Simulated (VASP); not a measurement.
Input of a VASP 6.6.1 run:

INCAR

```
ALGO     = Normal         # electronic algorithm
EDIFF    = 1E-6           # SCF threshold, eV
ENCUT    = 600            # plane-wave cutoff, eV
GGA      = PE             # functional
GGA_COMPAT= F            
ISIF     = 2              # what is computed and relaxed
ISMEAR   = 0              # smearing method
LASPH    = T              # aspherical terms in the spheres
LCHARG   = F              # write CHGCAR
LREAL    = F              # projectors in reciprocal space
LWAVE    = F              # write WAVECAR
NBANDS   = 33             # bands
NELM     = 120            # most SCF steps
PREC     = Accurate       # precision mode
SIGMA    = 0.2            # smearing width, eV
```

The input KPOINTS:

```
k-points
0
Gamma
  6 6 6
```

File POSCAR:

```
Si4O
1.0
    0.0000000000      4.0027526915      0.0000000000
    2.0013763458      2.0013763458     -4.7167466419
   -6.0041290373      2.0013763458     -4.7167466419
Si O
8 2
Direct
    0.6573449004      0.0139826493      0.6713275498
    0.6573449004      0.5139826493      0.1713275498
    0.5000000000      0.5000000000      0.5000000000
    0.5000000000      0.0000000000      0.0000000000
    0.0000000000      0.2500000000      0.7500000000
    0.0000000000      0.7500000000      0.2500000000
    0.3426550996      0.4860173507      0.8286724502
    0.3426550996      0.9860173507      0.3286724502
    0.0000000000      0.5000000000      0.5000000000
    0.0000000000      0.0000000000      0.0000000000
```

Potentials or basis: VASP PAW PBE potentials, release 64 (Si, O).

Launch:

```console
$ cat potpaw_PBE.64/Si/POTCAR potpaw_PBE.64/O/POTCAR > POTCAR
$ mpirun -np 1 vasp_std > vasp.out
```

(1) What does it give for the largest force?

(2) Estimate the band gap on the k mesh.

(3) Estimate the pressure.

## Answers

(1) 0.011 eV/Å.

(2) zero (bands 22 and 23 overlap by 1.15 eV).

(3) 0.0 GPa.

A run of the PBE single point behind this (10 atoms in its input) took 5.1 min (wall time) on one MPI rank of AMD EPYC (Zen 5). The host was shared, so the time is rough.
